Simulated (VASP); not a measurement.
Write the native input for VASP 6.6.1 that does the following.

```yaml
Task: single point
Functional: PBE
Potentials_or_basis: VASP PAW PBE potentials, release 64 (Zn, Se)
Cutoff: 500 eV
k_mesh: 8 × 8 × 8
Occupations: gaussian, width 0.02 eV
Spin: no spin polarisation
Dipole_correction: no
Further_INCAR_settings: ALGO = Normal; EDIFF = 1e-06; NBANDS = 16
```

The structure of ZnSe lies in POSCAR:

```
ZnSe
1.0
    0.0000000000      2.8664717088      2.8664717088
    2.8664717088      0.0000000000      2.8664717088
    2.8664717088      2.8664717088      0.0000000000
Zn Se
1 1
Direct
    0.0000000000      0.0000000000      0.0000000000
    0.2500000000      0.2500000000      0.2500000000
```

The input as run:

INCAR

```
PREC = Accurate
ENCUT = 500
EDIFF = 1E-6
ISMEAR = 0
SIGMA = 0.02
LREAL = F
LASPH = T
NELM = 120
ALGO = Normal
ISIF = 2
LWAVE = F
LCHARG = F
GGA = PE
NBANDS = 16
GGA_COMPAT = F
```

KPOINTS

```
Automatic mesh
0
Gamma
  8 8 8
```

Potentials or basis: VASP PAW PBE potentials, release 64 (Zn, Se).

Launch:

```console
$ cat potpaw_PBE.64/Zn/POTCAR potpaw_PBE.64/Se/POTCAR > POTCAR
$ mpirun -np 1 vasp_std > vasp.out
```

It gave:

* Pressure: 0.2 GPa
* Band gap on the k mesh: 1.15 eV

Wall time 14 s on 1 thread of Intel Xeon 8481C, on a shared host, peak memory 0.18 GiB.
